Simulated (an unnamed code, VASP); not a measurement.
## One calculation of CdS, two programs

The input INCAR:

```
SYSTEM = CdS
  ALGO = Normal
  EDIFF = 1E-8
  ENCUT = 400
  GGA = PS
  GGA_COMPAT = .False.
  ISIF = 2
  ISMEAR = 0
  LASPH = .True.
  LCHARG = .False.
  LEFG = .True.
  LREAL = .False.
  LWAVE = .False.
  NBANDS = 86
  NELM = 120
  PREC = Accurate
  SIGMA = 0.01
```

KPOINTS

```
k-points
0
Gamma
  3 3 3
  0 0 0
```

Contents of POSCAR:

```
CdS
1.0
   -6.2250000000      3.5940054257      6.7370000000
    6.2250000000     -3.5940054257      6.7370000000
    2.0750000000      3.5940054257     -6.7370000000
Cd S
8 8
Direct
    0.3333333334      0.1666666666      0.5000000000
    0.8333333334      0.6666666666      0.5000000000
    0.8333333334      0.1666666666      0.0000000000
    0.3333333334      0.6666666666      0.0000000000
    0.4166666666      0.5833333334      0.5000000000
    0.9166666666      0.0833333334      0.5000000000
    0.9166666666      0.5833333334      0.0000000000
    0.4166666666      0.0833333334      0.0000000000
    0.5208333334      0.3541666666      0.5000000000
    0.0208333334      0.8541666666      0.5000000000
    0.0208333334      0.3541666666      0.0000000000
    0.5208333334      0.8541666666      0.0000000000
    0.6041666666      0.7708333334      0.5000000000
    0.1041666666      0.2708333334      0.5000000000
    0.1041666666      0.7708333334      0.0000000000
    0.6041666666      0.2708333334      0.0000000000
```

Input for the unnamed code:

```yaml
crystal:
  lattice:
    - [-6.225, 3.5940054257, 6.737]
    - [6.225, -3.5940054257, 6.737]
    - [2.075, 3.5940054257, -6.737]
  atoms:
    - { symbol: Cd, position: [0.3333333334, 0.1666666666, 0.5] }
    - { symbol: Cd, position: [0.8333333334, 0.6666666666, 0.5] }
    - { symbol: Cd, position: [0.8333333334, 0.1666666666, 0.0] }
    - { symbol: Cd, position: [0.3333333334, 0.6666666666, 0.0] }
    - { symbol: Cd, position: [0.4166666666, 0.5833333334, 0.5] }
    - { symbol: Cd, position: [0.9166666666, 0.0833333334, 0.5] }
    - { symbol: Cd, position: [0.9166666666, 0.5833333334, 0.0] }
    - { symbol: Cd, position: [0.4166666666, 0.0833333334, 0.0] }
    - { symbol: S, position: [0.5208333334, 0.3541666666, 0.5] }
    - { symbol: S, position: [0.0208333334, 0.8541666666, 0.5] }
    - { symbol: S, position: [0.0208333334, 0.3541666666, 0.0] }
    - { symbol: S, position: [0.5208333334, 0.8541666666, 0.0] }
    - { symbol: S, position: [0.6041666666, 0.7708333334, 0.5] }
    - { symbol: S, position: [0.1041666666, 0.2708333334, 0.5] }
    - { symbol: S, position: [0.1041666666, 0.7708333334, 0.0] }
    - { symbol: S, position: [0.6041666666, 0.2708333334, 0.0] }
kpoints:
  mp_grid: { grid: [3, 3, 3] }
scf:
  occupations: { method: fixed }
hamiltonian:
  xc: pbesol
  pseudopotentials: { kind: paw, paw: { folder: soft_1 } }
output:
  forces: true
  efg: { quadrupole_moments_barn: { S: -0.0694 }, contact_densities: true }
  core_levels:
    shells: { Cd: "3d", S: "2p" }
    counted_from: valence_top
    eps_inf: [6.186, 6.186, 6.247]
```

Alike in both runs: task electric field gradients; functional PBEsol; k mesh 3 × 3 × 3; no spin polarisation.

|  | VASP | unnamed code |
| --- | --- | --- |
| version | VASP 6.6.1 | unnamed code |
| potentials or method | VASP PAW PBE potentials, release 64 (Cd, S) | plane-wave PAW, scalar-relativistic |
| plane-wave cutoff (eV) | 400 | 420 |
| occupations | gaussian, width 0.01 eV | fixed |
| valence electrons in the cell | 144 | 208 |

|  | VASP | unnamed code | unnamed code less VASP |
| --- | --- | --- | --- |
| gap on the k mesh at the Fermi level (eV) | 1.06 | 1.05 | -0.003 |
| rms of the force components (eV/Å) | 0.038 | 0.037 | -0.0008 |
| size of Vzz on the site where it differs most (V/Å²) | 4.0 | 3.7 | -0.23 |

VASP's potentials were made for PBE, not for PBEsol, and the unnamed code warns of the same on its side. Atom by atom the forces differ by 0.001 eV/Å (rms over components). VASP's potentials hold 144 valence electrons a cell and the unnamed code's 208, so a difference there can come from the potentials and not from the codes.

The k mesh is coarse, so the values compare programs but aren't converged.

Cost of the runs:

|  | unnamed code | VASP |
| --- | --- | --- |
| wall time | 106 s | not given |
| run on | 3 threads | 1 core |
| processor | Intel Xeon at 2.3 GHz | virtual AMD Turin |
| launch command | `dft run input.yaml --threads 3 --pin off --max-ram 5120MiB --backend cpu --events-out ev --progress --plain --runs-dir out` | `mpirun -np 1 vasp_std > vasp.out` |

Each run was timed once on a host shared with other jobs, which can slow it. A time includes anything else that the run computed. The unnamed code was a development build.
